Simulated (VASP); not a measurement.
InP, 2 atoms in the cell. The structure is cubic, space group F-43m (No. 216). The conventional cell has a = 5.870 Å, b = 5.870 Å, c = 5.870 Å, α = 90.00°, β = 90.00°, γ = 90.00°. Within 3.4 Å of In (site symmetry -43m) lie 4 P at 2.54 Å. P (site symmetry -43m) has 4 In at 2.54 Å within 3.4 Å. 

* Program: VASP 6.6.1
* Task: single point
* Functional: LDA
* Potentials or basis: VASP PAW LDA potentials, release 64 (In_d, P)
* Cutoff: 500 eV
* k mesh: 10 × 10 × 10
* Occupations: gaussian, width 0.01 eV
* Spin: no spin polarisation
* Dipole correction: no
* Further INCAR settings: ALGO = Normal; EDIFF = 1e-06; NBANDS = 16

Potentials or basis: VASP PAW LDA potentials, release 64 (In_d, P).

Run with:

```bash
$ cat potpaw_LDA.64/In_d/POTCAR potpaw_LDA.64/P/POTCAR > POTCAR
$ mpirun -np 1 vasp_std > vasp.out
```

Hardware: 1 thread of Intel(R) Xeon(R) Processor (Emerald Rapids) (shared host).

Q: Estimate the wall time of this run.

A: Wall time 31 s on 1 thread of Intel(R) Xeon(R) Processor (Emerald Rapids), on a shared host, peak memory 0.17 GiB. Counts: scf iterations 13, k points 47.
